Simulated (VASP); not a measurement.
Crystal: CuF.

```
Cu F
1.0
     3.53582    0.00000    0.00000
    -1.76791    3.06211    0.00000
     0.00000    0.00000    5.51532
Cu F
2 2
Direct
  0.33333 0.66667 0.25000
  0.66667 0.33333 0.75000
  0.66667 0.33333 0.25000
  0.33333 0.66667 0.75000
```

```yaml
Program: VASP 6.6.1
Task: relaxation of cell and atoms
Functional: LDA
Potentials_or_basis: VASP PAW LDA potentials, release 64 (Cu, F)
Cutoff: 600 eV
k_mesh: 12 × 12 × 4
Occupations: fermi-dirac, width 0.02 eV
Spin: no spin polarisation
```

At the start: pressure -8.3 GPa; volume 14.93 Å³/atom.

Task: How do energy, volume and symmetry change on relaxing?

Result: Over 13 steps the energy falls by 66.0 meV/atom and the volume is 12.52 Å³/atom (-16.1 %); space group P6_3/mmc (No. 194, to 0.1 Å) before and after.

The path:
```csv
step,energy change (eV),largest force (eV/Å),pressure (GPa),volume (Å³)
1,0.0000,0.0000,-8.31,59.71
2,-0.1963,0.0000,-0.30,53.26
3,-0.1964,0.0000,-0.43,53.36
4,-0.2132,0.0000,-0.29,52.76
5,-0.2509,0.0000,0.35,50.93
6,-0.2117,0.0000,4.94,47.12
7,-0.2596,0.0000,1.15,49.93
8,-0.2601,0.0000,1.37,49.64
9,-0.2594,0.0000,-1.58,50.85
10,-0.2639,0.0000,-0.10,50.21
11,-0.2639,0.0000,-0.02,50.20
12,-0.2640,0.0000,-0.08,50.17
13,-0.2640,0.0000,-0.05,50.09
```

Final structure:
```xyz
4
Lattice="3.4465 0.0000 0.0000 -1.7233 2.9848 0.0000 0.0000 0.0000 4.8693" Properties=species:S:1:pos:R:3 pbc="T T T"
Cu    0.0000    1.9899    1.2173
Cu    1.7233    0.9949    3.6519
F     1.7233    0.9949    1.2173
F     0.0000    1.9899    3.6519
```

Caveat: the volume moved by over 15 % at a fixed basis, so the end points are rough.

Time and hardware: the LDA cell relaxation behind this (4 atoms in its input) needed 5.9 min of wall time on one MPI rank of Intel Xeon 6975P-C (Granite Rapids). Launch command: `mpirun -np 1 vasp_std > vasp.out`. The host was shared with other jobs, which can slow a run.
